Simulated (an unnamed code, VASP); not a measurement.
## Ta6O in VASP and in the unnamed code

```xyz
7
Lattice="4.6457 0.0000 0.0000 -2.3228 4.0233 0.0000 0.0000 0.0000 21.4865" Properties=species:S:1:pos:R:3 pbc="T T T"
Ta    2.3228    1.3411    4.0000
Ta    0.0000    2.6822    4.9483
Ta    0.0000    0.0000    5.8966
Ta    2.3228    1.3411    6.8220
Ta    0.0000    2.6822    7.6556
Ta    0.0000    0.0000    8.4865
O     3.6133    0.8941   11.4865
```

Alike in both runs: task single point; functional PBE; dispersion D3(BJ); k mesh 6 × 6 × 1; occupations gaussian, width 0.1 eV; no spin polarisation.

|  | VASP | unnamed code |
| --- | --- | --- |
| version | VASP 6.6.1 | unnamed code |
| potentials or method | VASP PAW PBE potentials, release 64 (Ta_pv, O), cutoff 520 eV | scalar-relativistic, plane waves, PAW |
| valence electrons in the cell | 72 | 84 |

```csv
,VASP,unnamed code,unnamed code less VASP
gap on the k mesh at the Fermi level (eV),none,none,-
rms of the force components (eV/Å),0.848,0.848,-0.0005
"work function, face that differs most (eV)",8.68,8.69,+0.003
```

Atom by atom the forces differ by 0.003 eV/Å (rms over components). A gap of «none» marks a metal or a gap that the smearing closes. VASP's potentials hold 72 valence electrons a cell and the unnamed code's 84, so a difference there can come from the potentials and not from the codes.

Spin-orbit coupling is off throughout.

Time and hardware:

|  | VASP | unnamed code |
| --- | --- | --- |
| wall time | not given | 101 s |
| run on | 1 core | 1 thread |
| processor | AMD EPYC 7R13 | Arm Neoverse V1 |
| launch command | `mpirun -np 1 vasp_std > vasp.out` | `dft run input.yaml --threads 1 --pin off --max-ram 3072MiB --backend cpu --events-out ev --progress --plain --runs-dir out` |

Each time is that of a single run on a host shared with other jobs, which can slow it. A time includes anything else that the run computed. The unnamed code was a development build.
